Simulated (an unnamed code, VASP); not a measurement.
Two plane-wave programs on InP

```xyz
2
Lattice="0.0000 2.9137 2.9282 2.9137 0.0000 2.9282 2.9137 2.9137 0.0000" Properties=species:S:1:pos:R:3 pbc="T T T"
In    0.0000    0.0000    0.0000
P     4.3705    4.3705    4.3923
```

Change from the starting cell: z stretched by +0.5 %, x and y held, PAW files.

Alike in both runs: task single point; functional LDA; k mesh 8 × 8 × 8; no spin polarisation.

|  | VASP | unnamed code |
| --- | --- | --- |
| version | VASP 6.6.1 | unnamed code |
| potentials or method | VASP PAW LDA potentials, release 64 (In_d, P) | PAW with the unnamed code's default frozen-core files, scalar-relativistic |
| plane-wave cutoff (eV) | 500 | 420 |
| occupations | gaussian, width 0.01 eV | fixed |
| valence electrons in the cell | 18 | 18 |

```csv
,VASP,unnamed code,unnamed code less VASP
gap on the k mesh at the Fermi level (eV),0.57,0.54,-0.029
pressure (GPa),-0.4,-0.4,-0.02
"traceless stress, the component that is largest in VASP (GPa)",-0.15,-0.15,0.000
```

LDA's correlation is that of Perdew and Zunger in VASP and of Perdew and Wang (1992) in the unnamed code.

Run times:

- unnamed code: 5.7 s of wall time on 1 thread of an Arm Neoverse V2, started by `dft run input.yaml --threads 1 --pin off --max-ram 3072MiB --backend cpu --events-out ev --progress --plain --runs-dir out`.

Each run was timed once on a shared host, so it is rough. A time includes anything else that the run computed. The unnamed code was a development build. These times show the scale of the cost.
